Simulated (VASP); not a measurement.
CoSi: single point with PBE

CoSi:

```xyz
8
Lattice="4.4891 0.0000 0.0000 0.0000 4.4891 0.0000 0.0000 0.0000 4.4891" Properties=species:S:1:pos:R:3 pbc="T T T"
Co    0.6422    0.6422    0.6422
Co    1.6023    3.8469    2.8868
Co    2.8868    1.6023    3.8469
Co    3.8469    2.8868    1.6023
Si    3.7825    3.7825    3.7825
Si    2.9512    0.7066    1.5379
Si    1.5379    2.9512    0.7066
Si    0.7066    1.5379    2.9512
```

- Program: VASP 6.6.1
- Task: single point
- Functional: PBE
- Potentials or basis: VASP PAW PBE potentials, release 64 (Co, Si)
- Cutoff: 520 eV
- k mesh: 8 × 8 × 8
- Occupations: gaussian, width 0.05 eV
- Spin: no spin polarisation

| Item | Value |
| --- | --- |
| Pressure | -7.9 GPa |
| Largest force | 0.007 eV/Å |
| Band gap on the k mesh | zero (bands 26 and 27 overlap by 0.20 eV) |

Forces in eV/Å, atoms in the order of the input:
```
Co   0.004  0.004  0.004
Co  -0.004 -0.004  0.004
Co   0.004 -0.004 -0.004
Co  -0.004  0.004 -0.004
Si  -0.003 -0.003 -0.003
Si   0.003  0.003 -0.003
Si  -0.003  0.003  0.003
Si   0.003 -0.003  0.003
```

Levels at points of the mesh, in eV from the Fermi level:
```
           k point  band 24  band 25  band 26  band 27  band 28  band 29
(0.00, 0.00, 0.00)    -0.73    -0.01    -0.01    -0.01     2.32     2.32
(0.50, 0.00, 0.00)    -0.62    -0.45    -0.45     0.96     0.96     1.36
(0.50, 0.50, 0.00)    -0.95    -0.03    -0.03     0.54     0.54     1.86
(0.50, 0.50, 0.50)    -1.14    -0.21    -0.21    -0.21    -0.21     5.13
```

It took 3.4 min on 1 thread of Intel Xeon 8259CL, with other jobs on the host, peak memory 0.27 GiB.

Caveat: the cell stands under tension; the run has no spin polarisation. Spin polarisation is off, so any magnetic state and its effect on volume and gap are missing.
